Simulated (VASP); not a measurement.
Write the native input for VASP 6.6.1 that does the following.

* Task: single point
* Functional: PBE
* Potentials or basis: VASP PAW PBE potentials, release 64 (Y_sv)
* Cutoff: 520 eV
* k mesh: 11 × 11 × 11
* Occupations: fermi-dirac, width 0.08 eV
* Spin: no spin polarisation
* Dipole correction: no
* Further INCAR settings: ALGO = Normal; EDIFF = 1e-07; NBANDS = 12

The structure of Y lies in POSCAR:

```
Y
1.0
    3.2104336525      0.0000000000      0.0000000000
    0.0000000000      3.2104336525      0.0000000000
    0.0000000000      0.0000000000      3.2104336525
Y
1
Direct
    0.0000000000      0.0000000000      0.0000000000
```

This isn't the form of Y at room conditions, which is hcp.

These files were run (other wordings do the same):

INCAR

```
PREC = Accurate ; ENCUT = 520
EDIFF = 1E-7 ; ISMEAR = -1
SIGMA = 0.08 ; LREAL = False
LASPH = True ; NELM = 60
ALGO = Normal ; ISIF = 2
LWAVE = False ; LCHARG = False
GGA = PE ; NBANDS = 12
```

KPOINTS

```
Automatic mesh
0
Gamma
  11 11 11
```

Potentials or basis: VASP PAW PBE potentials, release 64 (Y_sv).

The run is started by

```sh
$ cat potpaw_PBE.64/Y_sv/POTCAR > POTCAR
$ mpirun -np 1 vasp_std > vasp.out
```

It gave:

```json
{
  "Pressure": "1.5 GPa",
  "Band gap on the k mesh": "zero (an odd number of electrons rules out a gap without spin polarisation)"
}
```

Run time: 29 s on 1 thread of Intel Xeon 8259CL, with other jobs on the host, peak memory 0.16 GiB.
